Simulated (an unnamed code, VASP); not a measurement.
# Rb in VASP and in the unnamed code

File INCAR:

```
SYSTEM = Rb
PREC = Accurate
ENCUT = 600
EDIFF = 1E-7
ISMEAR = 0
SIGMA = 0.1
LREAL = .FALSE.
LASPH = .TRUE.
NELM = 100
ALGO = Fast
ISIF = 3
LWAVE = .FALSE.
LCHARG = .FALSE.
GGA = PE
IBRION = 2
NSW = 100
EDIFFG = -0.01
KPAR = 2
```

File KPOINTS:

```
regular mesh
0
G
  12 12 10
  0 0 0
```

Contents of POSCAR:

```
Rb
1.0
    2.4771753970     -6.9446330958      0.0000000000
    2.4771753970      6.9446330958      0.0000000000
    0.0000000000      0.0000000000      5.4156179370
Rb
2
Direct
    0.8670000000      0.1330000000      0.2500000000
    0.1330000000      0.8670000000      0.7500000000
```

Input for the unnamed code:

```yaml
crystal:
  lattice:
    - [2.477175397, -6.9446330958, 0.0]
    - [2.477175397, 6.9446330958, 0.0]
    - [0.0, 0.0, 5.415617937]
  atoms:
    - { symbol: Rb, position: [0.867, 0.133, 0.25] }
    - { symbol: Rb, position: [0.133, 0.867, 0.75] }
basis:
  ecutwfc: 420
kpoints:
  mp_grid: { grid: [12, 12, 10] }
hamiltonian:
  xc: pbe
scf:
  occupations: { method: gaussian, width: 0.1 }
output:
  forces: true
  stress: true
  eigenvalues: true
relax:
  adjacent_minimum: "off"
  f_tol: 0.01
  max_steps: 80
  cell: { stress_tol: 0.05 }
```

Alike in both runs: task relaxation of cell and atoms; functional PBE; k mesh 12 × 12 × 10; occupations gaussian, width 0.1 eV; no spin polarisation.

```csv
,VASP,unnamed code
version,VASP 6.6.1,unnamed code
potentials or method,"VASP PAW PBE potentials, release 64 (Rb_sv)","scalar-relativistic, plane waves, PAW"
plane-wave cutoff (eV),600,420
valence electrons in the cell,18,18
```

|  | VASP | unnamed code | unnamed code less VASP |
| --- | --- | --- | --- |
| gap on the k mesh at the Fermi level, each at its own relaxed structure (eV) | none | none | - |
| relaxed volume (Å³/atom) | 94.48 | 93.71 | -0.761 |
| relaxed length of the cell vector where the two differ most in proportion (Å) | 4.940 | 4.931 | -0.0086 |

A gap of «none» marks a metal or a gap that the smearing closes.
